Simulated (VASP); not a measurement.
SiNi:

```
Ni Si
1.0
     4.50369    0.00000    0.00000
     0.00000    4.50369    0.00000
     0.00000    0.00000    4.50369
Ni Si
4 4
Direct
  0.14950 0.14950 0.14950
  0.64950 0.35050 0.85050
  0.85050 0.64950 0.35050
  0.35050 0.85050 0.64950
  0.84683 0.84683 0.84683
  0.34683 0.65317 0.15317
  0.15317 0.34683 0.65317
  0.65317 0.15317 0.34683
```

Base run:

- Program: VASP 6.6.1
- Functional: PBEsol
- Potentials or basis: VASP PAW PBE potentials, release 64 (Ni_sv_GW, Si)
- Cutoff: 690 eV
- k mesh: 5 × 5 × 5
- Occupations: fermi-dirac, width 0.05 eV
- Spin: collinear spin, ferromagnetic start
- Starting moments: [0.75, 0.75, 0.75, 0.75, 0.0, 0.0, 0.0, 0.0] μB
- Fixed moment: 3 μB

Its results: pressure -1.1 GPa; site moments Ni +0.52; Si +0.12 μB; largest force 0.090 eV/Å.

Q: The run is repeated on the same cell with these changes: fixed moment from 3 μB to 4 μB; moments at the start from [0.75, 0.75, 0.75, 0.75, 0.0, 0.0, 0.0,  to [1.0, 1.0, 1.0, 1.0, 0.0, 0.0, 0.0, 0.0]. What comes out?

A: Pressure 1.7 GPa; site moments Ni +0.68; Si +0.16 μB; largest force 0.153 eV/Å.

Caveats: the PAW data sets were made with another functional, which shifts forces and pressure a little; the total moment is fixed, so each spin has its own Fermi level and the state may be an excited one.

Timing: of two timed runs behind this (PBEsol single point; inputs of 8 atoms), the shorter took 2.7 min of wall time and the longer 3.3 min, on one MPI rank of AMD EPYC 9R45 (Zen 5) or Intel Xeon 6975P-C (Granite Rapids). Launch command: `mpirun -np 1 vasp_std > vasp.out`. The hosts were shared with other jobs, which can slow a run.
